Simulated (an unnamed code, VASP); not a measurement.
One calculation of Sn, two programs

```xyz
2
Lattice="0.0000 3.0091 3.5324 3.0091 0.0000 3.5324 3.0091 3.0091 0.0000" Properties=species:S:1:pos:R:3 pbc="T T T"
Sn    3.0091    3.0091    3.5324
Sn    4.5137    4.5137    5.2987
```

Change from the starting cell: strain -0.080 along x and y, +0.080 along z, atoms carried along.

Alike in both runs: task single point; functional PBEsol; k mesh 16 × 16 × 16; occupations gaussian, width 0.15 eV; no spin polarisation.

|  | VASP | unnamed code |
| --- | --- | --- |
| version | VASP 6.6.1 | unnamed code |
| potentials or method | VASP PAW PBE potentials, release 64 (Sn_d) | scalar-relativistic, plane waves, PAW |
| plane-wave cutoff (eV) | 520 | 420 |
| valence electrons in the cell | 28 | 28 |

|  | VASP | unnamed code | unnamed code less VASP |
| --- | --- | --- | --- |
| gap on the k mesh at the Fermi level (eV) | none | none | - |
| pressure (GPa) | 4.2 | 4.3 | +0.09 |
| traceless stress, the component that is largest in VASP (GPa) | -4.02 | -4.02 | +0.002 |

VASP's potentials were made for PBE, not for PBEsol. A gap of «none» marks a metal or a gap that the smearing closes.

How long it took:

|  | VASP | unnamed code |
| --- | --- | --- |
| wall time | not given | 5.2 s |
| run on | 1 core | 2 threads |
| processor | Intel Xeon 6975P-C (Granite Rapids) | Intel Xeon 6975P-C (Granite Rapids) |
| launch command | `mpirun -np 1 vasp_std > vasp.out` | `dft run input.yaml --threads 2 --pin off --max-ram 5120MiB --backend cpu --events-out ev --progress --plain --runs-dir out` |

Each run was timed once on a shared host, so it is rough. A run may also have computed things that aren't shown. The unnamed code was a development build.
